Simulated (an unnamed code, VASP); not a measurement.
# CdSiN2 in VASP and in the unnamed code

The input INCAR:

```
SYSTEM = CdSiN2
PREC = Accurate ; ENCUT = 520
EDIFF = 1E-7 ; ISMEAR = -1
SIGMA = 0.02 ; LREAL = .False.
LASPH = .True. ; NELM = 100
ALGO = Normal ; ISIF = 2
LWAVE = .False. ; LCHARG = .True.
GGA = PE ; LELF = .True.
LVHAR = .True. ; NBANDS = 21
```

The input KPOINTS:

```
regular mesh
0
Gamma
  10 10 10
  0 0 0
```

File POSCAR:

```
CdSiN2
1.0
    1.5639065609      0.9029218739      5.7250019171
   -1.5639065609      0.9029218739      5.7250019171
    0.0000000000     -1.8058437479      5.7250019171
Cd Si N
1 1 2
Direct
    0.9967035430     -0.0032964570     -0.0032964570
    0.4923137606      0.4923137606      0.4923137606
    0.3979882779      0.3979882779      0.3979882779
    0.8629944185      0.8629944185      0.8629944185
```

Input for the unnamed code:

```yaml
crystal:
  lattice:
    - [1.5639065609, 0.9029218739, 5.7250019171]
    - [-1.5639065609, 0.9029218739, 5.7250019171]
    - [0.0, -1.8058437479, 5.7250019171]
  atoms:
    - { symbol: Cd, position: [0.996703543, -0.003296457, -0.003296457] }
    - { symbol: Si, position: [0.4923137606, 0.4923137606, 0.4923137606] }
    - { symbol: "N", position: [0.3979882779, 0.3979882779, 0.3979882779] }
    - { symbol: "N", position: [0.8629944185, 0.8629944185, 0.8629944185] }
kpoints:
  mp_grid: { grid: [10, 10, 10] }
  band_path:
    path:
      - [0.0, 0.0, 0.0]
      - [-0.5, -0.5, -0.5]
      - [-0.5, -0.1832494649, -0.8167505351]
      - [-0.1832494649, 0.1832494649, -0.5]
      - [0.0, 0.0, -0.5]
      - [0.0, 0.3416247324, -0.3416247324]
      - [-0.3416247324, 0.0, -0.6583752676]
      - [-0.5, 0.0, -0.5]
      - [0.1, 0.1, 0.1]
    npoints: 1
hamiltonian:
  xc: pbe
scf:
  occupations: { method: fermi_dirac, width: 0.02 }
  n_extra_bands: 5
output:
  forces: true
  stress: true
  eigenvalues: true
```

Alike in both runs: task single point; functional PBE; k mesh 10 × 10 × 10; occupations fermi-dirac, width 0.02 eV; no spin polarisation.

```csv
,VASP,unnamed code
version,VASP 6.6.1,unnamed code
potentials or method,"VASP PAW PBE potentials, release 64 (Cd, Si, N)","plane waves, PAW"
plane-wave cutoff (eV),520,420
valence electrons in the cell,26,34
```

|  | VASP | unnamed code | unnamed code less VASP |
| --- | --- | --- | --- |
| pressure (GPa) | 5.7 | 4.6 | -1.07 |
| traceless stress, the component that is largest in VASP (GPa) | 0.83 | 0.88 | +0.055 |
| rms of the force components (eV/Å) | 0.135 | 0.145 | +0.0104 |

Atom by atom the forces differ by 0.059 eV/Å (rms over components). VASP's potentials hold 26 valence electrons a cell and the unnamed code's 34, so a difference there can come from the potentials and not from the codes.
